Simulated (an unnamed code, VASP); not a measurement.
**One calculation of YHg, two programs**

Contents of INCAR:

```
ALGO = Normal ; EDIFF = 1E-6
ENCUT = 520 ; GGA = CA
ISIF = 2 ; ISMEAR = -1
LASPH = True ; LCHARG = False
LREAL = False ; LWAVE = False
NBANDS = 18 ; NELM = 60
PREC = Accurate ; SIGMA = 0.08
```

The input KPOINTS:

```
k-points
0
Gamma
  11 11 11
```

The input POSCAR:

```
YHg
1.0
    3.6820000000      0.0368200000      0.0368200000
    0.0368200000      3.6820000000      0.0368200000
    0.0368200000      0.0368200000      3.6820000000
Y Hg
1 1
Direct
    0.5000000000      0.5000000000      0.5000000000
    0.0000000000      0.0000000000      0.0000000000
```

Input for the unnamed code:

```yaml
crystal:
  lattice:
    - [3.682, 0.03682, 0.03682]
    - [0.03682, 3.682, 0.03682]
    - [0.03682, 0.03682, 3.682]
  atoms:
    - { symbol: "Y", position: [0.5, 0.5, 0.5] }
    - { symbol: Hg, position: [0.0, 0.0, 0.0] }
kpoints:
  mp_grid: { grid: [11, 11, 11] }
  band_path:
    path:
      - [0.0, 0.0, 0.0]
      - [0.5, 0.5, 0.5]
      - [0.5193194925, 0.4806805075, 0.5]
      - [0.5, -0.4806805075, 0.4806805075]
      - [0.5, 0.0, 0.0]
      - [0.0, 0.0, 0.0]
      - [0.4903402537, -0.4903402537, 0.0]
      - [0.5096597463, 0.0, 0.4903402537]
      - [0.5, 0.0, 0.5]
    npoints: 5
scf:
  occupations: { method: fermi_dirac, width: 0.08 }
hamiltonian:
  xc: lda
  pseudopotentials: { kind: all_electron, lapw: { basis_error: 0.00025 } }
output:
  forces: true
  stress: true
  eigenvalues: true
```

Change from the starting cell: equal xy, yz and zx shear strains of +2 %.

Alike in both runs: task single point; functional LDA; k mesh 11 × 11 × 11; occupations fermi-dirac, width 0.08 eV; no spin polarisation.

|  | VASP | unnamed code |
| --- | --- | --- |
| version | VASP 6.6.1 | unnamed code |
| potentials or method | VASP PAW LDA potentials, release 64 (Y_sv, Hg), cutoff 520 eV | all-electron LAPW, scalar-relativistic |

```csv
,VASP,unnamed code,unnamed code less VASP
pressure (GPa),-3.2,-3.4,-0.21
"traceless stress, the component that is largest in VASP (GPa)",-0.62,-0.61,+0.017
```

LDA's correlation is that of Perdew and Zunger in VASP and of Perdew and Wang (1992) in the unnamed code. The unnamed code ran all-electron here, and VASP with PAW potentials.

Neither program's run includes spin-orbit coupling.

How long it took:

- unnamed code: 73 s of wall time on 1 thread of an Arm Neoverse V2, started by `dft run input.yaml --threads 1 --pin off --max-ram 3072MiB --backend cpu --events-out ev --progress --plain --runs-dir out`.

Each time is that of a single run on a host shared with other jobs, which can slow it. A run may also have computed things that aren't shown. The unnamed code was a development build. These times show the scale of the cost.
